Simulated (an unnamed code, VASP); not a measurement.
# ZrN in VASP and in the unnamed code

```
CELL_PARAMETERS angstrom
3.23039 0.00000 0.00000
-1.61519 2.79760 0.00000
0.00000 0.00000 29.86921
ATOMIC_POSITIONS crystal
N 0.33333 0.66667 0.30131
N 0.00000 0.00000 0.38962
N 0.66667 0.33333 0.47792
N 0.33333 0.66667 0.56761
N 0.00000 0.00000 0.65675
Zr 0.66667 0.33333 0.34547
Zr 0.33333 0.66667 0.43377
Zr 0.00000 0.00000 0.52215
Zr 0.66667 0.33333 0.61308
Zr 0.33333 0.66667 0.69912
```

Alike in both runs: task single point; functional PBE; k mesh 21 × 21 × 1; occupations gaussian, width 0.05 eV; no spin polarisation.

```csv
,VASP,unnamed code
version,VASP 6.6.1,unnamed code
potentials or method,"VASP PAW PBE potentials, release 64 (N, Zr_sv)","scalar-relativistic, plane waves, PAW"
plane-wave cutoff (eV),520,420
valence electrons in the cell,85,85
```

```tsv
	VASP	unnamed code	unnamed code less VASP
gap on the k mesh at the Fermi level (eV)	none	none	-
rms of the force components (eV/Å)	1.486	1.487	+0.0007
```

A gap of «none» marks a metal or a gap that the smearing closes. The functional is the same, so the differences come from potentials, cutoffs and numerics. The unnamed code's warnings: published levels not confirmed, xc potential rough in thin density.

How long it took:

- unnamed code: 148 s of wall time on 1 thread of an Arm Neoverse V1, started by `dft run input.yaml --threads 1 --pin off --max-ram 2211MiB --backend cpu --events-out ev --progress --plain --runs-dir out`.

Each time is that of a single run on a shared host, so it is rough. A time includes anything else that the run computed. The unnamed code was a development build. These times show the scale of the cost.
